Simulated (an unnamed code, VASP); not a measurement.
Given: the input of a run of VASP 6.6.1 on Ag.

POSCAR

```
Ag
1.0
   -1.6218556592      1.6218556592      1.6218556592
    1.6218556592     -1.6218556592      1.6218556592
    1.6218556592      1.6218556592     -1.6218556592
Ag
1
Direct
    0.0000000000      0.0000000000      0.0000000000
```

INCAR.step1

```
PREC = Accurate
ENCUT = 520
EDIFF = 1E-5
ISMEAR = -1
SIGMA = 0.05
LREAL = F
LASPH = T
NELM = 100
ALGO = Normal
ISIF = 2
LWAVE = T
LCHARG = F
NBANDS = 12
GGA = PE
```

INCAR.step2

```
PREC = Accurate
ENCUT = 520
EDIFF = 1E-6
ISMEAR = -1
SIGMA = 0.05
LREAL = F
LASPH = T
NELM = 100
ALGO = Normal
ISIF = 2
LWAVE = F
LCHARG = F
GGA = PE
LHFCALC = T
AEXX = 0.25
PRECFOCK = Normal
NBANDS = 12
ISTART = 1
```

KPOINTS

```
Automatic mesh
0
Gamma
  6 6 6
```

Potentials or basis: VASP PAW PBE potentials, release 64 (Ag).

The run is started by

```sh
$ cat potpaw_PBE.64/Ag/POTCAR > POTCAR
$ cp INCAR.step1 INCAR
$ mpirun -np 1 vasp_std > vasp.out
$ cp INCAR.step2 INCAR
$ mpirun -np 1 vasp_std > vasp.out
```

Task: Set up the same calculation for the unnamed code. Potentials there: unnamed-code PAW.

Result: As run (the cutoff follows the program's own potentials):

The input input.yaml:

```yaml
crystal:
  lattice:
    - [-1.6218556592, 1.6218556592, 1.6218556592]
    - [1.6218556592, -1.6218556592, 1.6218556592]
    - [1.6218556592, 1.6218556592, -1.6218556592]
  atoms:
    - { symbol: Ag, position: [0.0, 0.0, 0.0] }
hamiltonian:
  xc: pbe0
  pseudopotentials: { kind: paw }
kpoints:
  mp_grid: { grid: [6, 6, 6] }
scf:
  occupations: { method: fermi_dirac, width: 0.05 }
output:
  forces: true
  stress: true
  eigenvalues: true
```

Potentials or basis: unnamed-code PAW.

Launch:

```console
$ dft run input.yaml --threads 2 --pin off --max-ram 5632MiB --backend cpu --events-out ev --progress --plain --runs-dir out
```

Both were run:

|  | VASP | unnamed code | unnamed code less VASP |
| --- | --- | --- | --- |
| gap on the k mesh at the Fermi level (eV) | none | none | - |
| pressure (GPa) | 4.5 | 4.7 | +0.17 |

A gap of «none» marks a metal or a gap that the smearing closes. With one functional, cell and mesh, what is left measures potentials, basis and numerics. VASP's potentials hold 11 valence electrons a cell and the unnamed code's 19, so a difference there can come from the potentials and not from the codes.

The k mesh is coarse, so the values compare programs but aren't converged.

Run times:

- unnamed code: 33 s of wall time on 2 threads of an Intel Xeon at 2.5 GHz (Skylake/Cascade Lake), started by `dft run input.yaml --threads 2 --pin off --max-ram 5632MiB --backend cpu --events-out ev --progress --plain --runs-dir out`.

Each time is that of a single run on a shared host, so it is rough. A run may also have computed things that aren't shown. The unnamed code was a development build.
